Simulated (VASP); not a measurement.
# Sn (I4_1/amd) in VASP: notebook

The runs below take Sn through single point, with r2SCAN.

Everything below comes from runs of VASP 6.6.1. Logs are shortened: lines on timing, memory, paths and dates and some standing lists are left out, and cuts for length are marked.

## Step 1: The cell of the first run

Symmetry: I4_1/amd, No. 141, tetragonal system. Conventional cell: a = 5.886 Å, b = 5.886 Å, c = 3.184 Å, α = 90.00°, β = 90.00°, γ = 90.00°. Sn (site symmetry -4m2) has 10 Sn at 3.05 to 3.79 Å within 4.0 Å.

## Step 2: Single point, r2SCAN

The input, POSCAR:

```
Sn
1.0
   -2.9428117251      2.9428117251      1.5920463875
    2.9428117251     -2.9428117251      1.5920463875
    2.9428117251      2.9428117251     -1.5920463875
Sn
2
Direct
    0.0000000000      0.0000000000      0.0000000000
    0.7500000000      0.2500000000      0.5000000000
```

The input, INCAR.step1:

```
SYSTEM = Sn
  PREC = Accurate
  ENCUT = 520
  ISMEAR = 0
  SIGMA = 0.1
  LREAL = .False.
  LASPH = .True.
  NELM = 80
  NBANDS = 21
  GGA = PE
  ALGO = Normal
  EDIFF = 1E-4
  LWAVE = .True.
  LCHARG = .False.
```

The input, INCAR.step2:

```
SYSTEM = Sn
  PREC = Accurate
  ENCUT = 520
  EDIFF = 1E-6
  ISMEAR = 0
  SIGMA = 0.1
  LREAL = .False.
  LASPH = .True.
  NELM = 80
  ALGO = Normal
  ISIF = 2
  LWAVE = .False.
  LCHARG = .True.
  METAGGA = R2SCAN
  LMIXTAU = .True.
  LELF = .True.
  LVHAR = .True.
  NBANDS = 21
  ISTART = 1
```

The input, KPOINTS:

```
regular mesh
0
Gamma
  16 16 16
  0 0 0
```

Potentials or basis: VASP PAW PBE potentials, release 64 (Sn_d).

Started as:

```bash
> cat potpaw_PBE.64/Sn_d/POTCAR > POTCAR
> cp INCAR.step1 INCAR
> mpirun -np 1 vasp_std > vasp.out
> cp INCAR.step2 INCAR
> mpirun -np 1 vasp_std > vasp.out
```

OUTCAR:

```text
SYSTEM = Sn
   PREC = Accurate
   ENCUT = 520
   EDIFF = 1E-6
   ISMEAR = 0
   LREAL = .False.
   LASPH = .True.
   NELM = 80
   ISIF = 2
   METAGGA = R2SCAN
   ISTART = 1

 ion  position               nearest neighbor table
   1  0.000  0.000  0.000-   2 3.05   2 3.05   2 3.05   2 3.05
   2  0.750  0.250  0.500-   1 3.05   1 3.05   1 3.05   1 3.05

  LATTYP: Found a body centered tetragonal cell.
 ALAT       =     5.8856234502
 C/A-ratio  =     0.5409949858

  Lattice vectors:

 A1 = (  -2.9428117251,   2.9428117251,   1.5920463875)
 A2 = (   2.9428117251,  -2.9428117251,   1.5920463875)
 A3 = (   2.9428117251,   2.9428117251,  -1.5920463875)

Analysis of symmetry for initial positions (statically):
=====================================================================
 Subroutine PRICEL returns:
 Original cell was already a primitive cell.

 Routine SETGRP: Setting up the symmetry group for a
 body centered tetragonal supercell.

 Subroutine GETGRP returns: Found 16 space group operations
 (whereof  8 operations were pure point group operations)
 out of a pool of 16 trial point group operations.

The static configuration has the point symmetry D_2d.
 The point group associated with its full space group is D_4h.

Analysis of symmetry for dynamics (positions and initial velocities):
=====================================================================
 Subroutine PRICEL returns:
 Original cell was already a primitive cell.

 Routine SETGRP: Setting up the symmetry group for a
 body centered tetragonal supercell.

 Subroutine GETGRP returns: Found 16 space group operations
 (whereof  8 operations were pure point group operations)
 out of a pool of 16 trial point group operations.

The dynamic configuration has the point symmetry D_2d.
 The point group associated with its full space group is D_4h.

 Subroutine INISYM returns: Found 16 space group operations
 (whereof  8 operations are pure point group operations),
 and found     1 'primitive' translations

----------------------------------------------------------------------------------------

                                     Primitive cell

  volume of cell :      55.1494

  direct lattice vectors                    reciprocal lattice vectors
    -2.942811725  2.942811725  1.592046387     0.000000000  0.169905535  0.314061201
     2.942811725 -2.942811725  1.592046387     0.169905535  0.000000000  0.314061201
     2.942811725  2.942811725 -1.592046387     0.169905535  0.169905535  0.000000000

  length of vectors
     4.455883010  4.455883010  4.455883010     0.357074682  0.357074682  0.240282712

  position of ions in fractional coordinates (direct lattice)
     0.000000000  0.000000000  0.000000000
     0.750000000  0.250000000  0.500000000

  ion indices of the primitive-cell ions
   primitive index   ion index
                 1           1
                 2           2

----------------------------------------------------------------------------------------

 KPOINTS: regular mesh

Automatic generation of k-mesh.
 Grid dimensions read from file:
 generate k-points for:   16   16   16

 Generating k-lattice:

  Cartesian coordinates                     Fractional coordinates (reciprocal lattice)
     0.000000000  0.010619096  0.019628825     0.062500000  0.000000000  0.000000000
     0.010619096  0.000000000  0.019628825     0.000000000  0.062500000  0.000000000
     0.010619096  0.010619096  0.000000000     0.000000000  0.000000000  0.062500000

  Length of vectors
     0.022317168  0.022317168  0.015017669

  Shift w.r.t. Gamma in fractional coordinates (k-lattice)
     0.000000000  0.000000000  0.000000000

 Subroutine IBZKPT returns following result:
 ===========================================

 Found    349 irreducible k-points:

 Following reciprocal coordinates:
            Coordinates               Weight
  0.000000  0.000000  0.000000      1.000000
  0.062500  0.000000 -0.000000      8.000000
  0.125000  0.000000 -0.000000      8.000000
  0.187500  0.000000 -0.000000      8.000000
  0.250000  0.000000 -0.000000      8.000000
  0.312500  0.000000 -0.000000      8.000000
[... 16 lines left out ...]
 -0.125000  0.062500  0.000000     16.000000
 -0.062500  0.062500  0.000000      4.000000
 [... further k-points ...]
   k-points           NKPTS =    349   k-points in BZ     NKDIM =    349   number of bands    NBANDS=     21
   number of dos      NEDOS =    301   number of ions     NIONS =      2
   total plane-waves  NPLWV =  46656
   dimension x,y,z NGX =    36 NGY =   36 NGZ =   36
   dimension x,y,z NGXF=    72 NGYF=   72 NGZF=   72
   ions per type =               2
   NGX,Y,Z   is equivalent  to a cutoff of  13.43, 13.43, 13.43 a.u.
   NGXF,Y,Z  is equivalent  to a cutoff of  26.86, 26.86, 26.86 a.u.
 SYSTEM =  Sn
   PREC   = accura    normal or accurate (medium, high low for compatibility)
   ISTART =      1    job   : 0-new  1-cont  2-samecut
   ICHARG =      0    charge: 1-file 2-atom 10-const
   ISPIN  =      1    spin polarized calculation?
   LNONCOLLINEAR =      F non collinear calculations
   LSORBIT =      F    spin-orbit coupling
   LASPH  =      T    aspherical Exc in radial PAW
   ENCUT  =  520.0 eV  38.22 Ry    6.18 a.u.   8.28  8.28  8.28*2*pi/ulx,y,z
   NELM   =     80;   NELMIN=  2; NELMDL=  0     # of ELM steps
   EDIFF  = 0.1E-05   stopping-criterion for ELM
   LREAL  =      F    real-space projection
[... 7 lines left out ...]
   TEBEG  =    0.0;   TEEND  =   0.0 temperature during run
   PSTRESS=    0.0 pullay stress
   NELECT =      28.0000    total number of electrons
   NUPDOWN=      -1.0000    fix difference up-down
   EMIN   =  10.00;   EMAX   =-10.00  energy-range for DOS
   EFERMI =   0.00;   METHOD = LEGACY
   ISMEAR =     0;   SIGMA  =   0.10  broadening in eV -4-tet -1-fermi 0-gaus
   EFERMI_NEDOS =   21; number of points for ismear=-14 and -15
   IALGO  =     38    algorithm
   IMIX   =      4    mixing-type and parameters
     AMIX     =   0.40;   BMIX     =  1.00
     AMIX_MAG =   1.60;   BMIX_MAG =  1.00
  volume/ion in A,a.u.               =      27.57       186.08
  Fermi-wavevector in a.u.,A,eV,Ry     =   1.306012  2.468005 23.207026  1.705668
  Thomas-Fermi vector in A             =   2.436843
   LORBIT       =      0    0 simple, 1 ext, 2 COOP (PROOUT), +10 PAW based schemes
   METAGGA = R2SCAN    functional components
   LHFCALC =     F    Hartree Fock is set to
   AEXX    =    0.0000 exact exchange contribution
   IVDW    =     0    specifies the selected vdW correction
   LEPSILON=     F    determine dielectric tensor
   LRPA    =     F    only Hartree local field effects (RPA)
 non-spin polarized calculation
 Gauss-broadening in eV      SIGMA  =   0.10
  energy-cutoff  :      520.00
  volume of cell :       55.15
 maximum number of plane-waves:      1506
 NGX is ok and might be reduce to    36

 number of electron      27.9999990 magnetization

 Free energy of the ion-electron system (eV)
  ---------------------------------------------------
  ext. energy  EPLUGINS =         0.00000000
  ---------------------------------------------------
  free energy    TOTEN  =       -49.24960783 eV

  energy without entropy =      -49.24499836  energy(sigma->0) =      -49.24730309

 E-fermi :   7.7313     XC(G=0): -11.0442

 val. band max:        7.7186474529   @ k =   0.1875   0.1250  -0.0000
 cond. band min:       7.7353523794   @ k =   0.3750   0.3750   0.1250
 fundamental gap:      0.0167049265
 Fermi energy:         7.7312836450

 k-point     1 :       0.0000    0.0000    0.0000
  band No.  band energies     occupation
      1     -14.6151      2.00000
      2     -14.5362      2.00000
      3     -14.4818      2.00000
      4     -14.4807      2.00000
      5     -14.3146      2.00000
      6     -14.3146      2.00000
[... 13 lines left out ...]
     20      17.8913      0.00000
     21      18.6040      0.00000

 k-point     2 :       0.0625    0.0000   -0.0000
  band No.  band energies     occupation
      1     -14.6127      2.00000
      2     -14.5275      2.00000
      3     -14.4778      2.00000
      4     -14.4715      2.00000
      5     -14.3213      2.00000
      6     -14.3207      2.00000
[... 13 lines left out ...]
     20      17.8424      0.00000
     21      18.2837      0.00000

 k-point     3 :       0.1250    0.0000   -0.0000
  band No.  band energies     occupation
      1     -14.6051      2.00000
      2     -14.5036      2.00000
      3     -14.4694      2.00000
      4     -14.4442      2.00000
      5     -14.3363      2.00000
      6     -14.3307      2.00000
[... 13 lines left out ...]
     20      16.9723      0.00000
     21      17.1123      0.00000

 k-point     4 :       0.1875    0.0000   -0.0000
  band No.  band energies     occupation
      1     -14.5929      2.00000
      2     -14.4707      2.00000
      3     -14.4570      2.00000
      4     -14.4120      2.00000
      5     -14.3556      2.00000
      6     -14.3338      2.00000
[... 13 lines left out ...]
     20      16.0745      0.00000
     21      16.5999      0.00000

 k-point     5 :       0.2500    0.0000   -0.0000
  band No.  band energies     occupation
      1     -14.5780      2.00000
      2     -14.4431      2.00000
      3     -14.4413      2.00000
      4     -14.3983      2.00000
      5     -14.3750      2.00000
      6     -14.3332      2.00000
[... 13 lines left out ...]
     20      15.3815      0.00000
     21      16.7829      0.00000
[... 382 lines left out ...]
     20      16.3832      0.00000
     21      16.6115      0.00000

 k-point    22 :      -0.1875    0.0625    0.0000
  band No.  band energies     occupation
      1     -14.5960      2.00000
      2     -14.5056      2.00000
      3     -14.4620      2.00000
      4     -14.4516      2.00000
      5     -14.3358      2.00000
      6     -14.3246      2.00000
[... 13 lines left out ...]
     20      17.0696      0.00000
     21      17.3507      0.00000

 k-point    23 :      -0.1250    0.0625    0.0000
  band No.  band energies     occupation
      1     -14.6062      2.00000
      2     -14.5287      2.00000
      3     -14.4758      2.00000
      4     -14.4723      2.00000
      5     -14.3227      2.00000
      6     -14.3171      2.00000
[... 13 lines left out ...]
     20      17.9890      0.00000
     21      18.3558      0.00000

 k-point    24 :      -0.0625    0.0625    0.0000
  band No.  band energies     occupation
      1     -14.6118      2.00000
      2     -14.5367      2.00000
      3     -14.4838      2.00000
      4     -14.4779      2.00000
      5     -14.3162      2.00000
      6     -14.3129      2.00000
[... 13 lines left out ...]
     20      18.1236      0.00000
     21      18.5859      0.00000

 [... further k-points ...]

------------------------ aborting loop because EDIFF is reached ----------------------------------------

  FORCE on cell =-STRESS in cart. coord.  units (eV):
  Direction    XX          YY          ZZ          XY          YZ          ZX
  --------------------------------------------------------------------------------------
  -------------------------------------------------------------------------------------
  Total       -0.0079928     -0.0079928     -0.0104662      0.0000000      0.0000000      0.0000000
  in kB       -0.2322033     -0.2322033     -0.3040598      0.0000000      0.0000000      0.0000000
  external PRESSURE =      -0.2561555 kB  Pullay stress =       0.0000000 kB

 VOLUME and BASIS-vectors are now :
 -----------------------------------------------------------------------------
  energy-cutoff  :      520.00
  volume of cell :       55.15
      direct lattice vectors                 reciprocal lattice vectors
    -2.942811725  2.942811725  1.592046387     0.000000000  0.169905535  0.314061201
     2.942811725 -2.942811725  1.592046387     0.169905535  0.000000000  0.314061201
     2.942811725  2.942811725 -1.592046387     0.169905535  0.169905535  0.000000000

 POSITION                                       TOTAL-FORCE (eV/Angst)
 -----------------------------------------------------------------------------------
      0.00000      0.00000      0.00000        -0.000000      0.000000     -0.000000
      0.00000      2.94281      0.79602         0.000000     -0.000000      0.000000
 -----------------------------------------------------------------------------------
    total drift:                               -0.000000      0.000000     -0.000000

  FREE ENERGIE OF THE ION-ELECTRON SYSTEM (eV)
  ---------------------------------------------------
  free  energy   TOTEN  =       -49.2496078298 eV

  energy  without entropy=      -49.2449983555  energy(sigma->0) =      -49.24730309
```

Run time: 24 min. Hardware: 1 thread of Intel Xeon 8259CL, shared host; peak memory 0.45 GiB.

What came out:

| Quantity | Value |
| --- | --- |
| Free energy | -49.2496 eV |
| Pressure | 0.0 GPa |
| Band gap on the k mesh | zero (bands 14 and 15 overlap by 4.40 eV) |

Caveat: the PAW data sets were made with another functional, which shifts forces and pressure a little; spin-orbit coupling is left out, which moves the levels of the heavy elements.

[end of part 1 of 2]

The gap in the log of VASP goes by the Fermi energy; the results here count the filled bands.